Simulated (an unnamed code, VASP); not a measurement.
Pb: VASP beside the unnamed code

```
Pb
1.0
     3.40956    0.00000    0.00000
    -1.70478    2.95277    0.00000
     0.00000    0.00000    5.47686
Pb
2
Direct
  0.33333 0.66667 0.25000
  0.66667 0.33333 0.75000
```

Change from the starting cell: volume scaled by 0.9405.

Alike in both runs: task single point; functional PBE; k mesh 14 × 14 × 8; occupations fermi-dirac, width 0.08 eV; no spin polarisation.

|  | VASP | unnamed code |
| --- | --- | --- |
| version | VASP 6.6.1 | unnamed code |
| potentials or method | VASP PAW PBE potentials, release 64 (Pb_d), cutoff 520 eV | all-electron LAPW, scalar-relativistic |

VASP gave:

- pressure (GPa): 8.0
- traceless stress, the component that is largest in VASP (GPa): 1.70

Question: What did the unnamed code give for the same quantities?

Answer: Pressure (GPa): 8.1; traceless stress, the component that is largest in VASP (GPa): 1.71.

The unnamed code ran all-electron here, and VASP with PAW potentials.

Spin-orbit coupling is off throughout.
